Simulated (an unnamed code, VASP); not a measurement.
KSi3I in VASP and in the unnamed code

The input INCAR:

```
SYSTEM = KSi3I
PREC = Accurate
ENCUT = 600
EDIFF = 1E-6
ISMEAR = 0
SIGMA = 0.1
LREAL = .False.
LASPH = .True.
NELM = 100
ALGO = Normal
ISIF = 3
LWAVE = .False.
LCHARG = .False.
GGA = PE
IBRION = 2
NSW = 90
EDIFFG = -0.04
```

Contents of KPOINTS:

```
regular mesh
0
Gamma
  4 4 4
  0 0 0
```

Contents of POSCAR:

```
KSi3I
1.0
    5.2611634400      0.0000000000      0.0000000000
    0.0000000000      5.2611634400      0.0000000000
    0.0000000000      0.0000000000      5.2611634400
K Si I
1 3 1
Direct
    0.0000000000      0.0000000000      0.0000000000
    0.0000000000      0.5000000000      0.5000000000
    0.5000000000      0.0000000000      0.5000000000
    0.5000000000      0.5000000000      0.0000000000
    0.5000000000      0.5000000000      0.5000000000
```

Input for the unnamed code:

```yaml
crystal:
  lattice:
    - [5.26116344, 0.0, 0.0]
    - [0.0, 5.26116344, 0.0]
    - [0.0, 0.0, 5.26116344]
  atoms:
    - { symbol: K, position: [0.0, 0.0, 0.0] }
    - { symbol: Si, position: [0.0, 0.5, 0.5] }
    - { symbol: Si, position: [0.5, 0.0, 0.5] }
    - { symbol: Si, position: [0.5, 0.5, 0.0] }
    - { symbol: I, position: [0.5, 0.5, 0.5] }
basis:
  ecutwfc: 420
kpoints:
  mp_grid: { grid: [4, 4, 4] }
hamiltonian:
  xc: pbe
scf:
  occupations: { method: gaussian, width: 0.1 }
  lower_state_search: "off"
output:
  forces: true
  stress: true
  eigenvalues: true
relax:
  adjacent_minimum: "off"
  f_tol: 0.04
  max_steps: 70
  cell: { stress_tol: 0.4 }
```

Alike in both runs: task relaxation of cell and atoms; functional PBE; k mesh 4 × 4 × 4; occupations gaussian, width 0.1 eV; no spin polarisation.

|  | VASP | unnamed code |
| --- | --- | --- |
| version | VASP 6.6.1 | unnamed code |
| potentials or method | VASP PAW PBE potentials, release 64 (K_sv, Si, I), cutoff 600 eV | scalar-relativistic, plane waves, PAW |
| valence electrons in the cell | 28 | 38 |

```csv
,VASP,unnamed code,unnamed code less VASP
"gap on the k mesh at the Fermi level, each at its own relaxed structure (eV)",none,none,-
relaxed volume (Å³/atom),34.17,33.83,-0.341
relaxed cell length with the largest relative difference (Å),5.549,5.530,-0.0185
```

A gap of «none» marks a metal or a gap that the smearing closes. VASP's potentials hold 28 valence electrons a cell and the unnamed code's 38, so a difference there can come from the potentials and not from the codes.

Neither program's run includes spin-orbit coupling. Noted on VASP's run: the volume moved by over 15 %.

Time and hardware:

- unnamed code: 13 s of wall time on 1 thread of an Arm Neoverse V1, started by `dft run input.yaml --threads 1 --pin off --max-ram 2048MiB --backend cpu --events-out ev --progress --plain --runs-dir out`.

Each time is that of a single run on a host shared with other jobs, which can slow it. The unnamed code's time covers its whole relaxation, of 4 steps. The unnamed code was a development build.
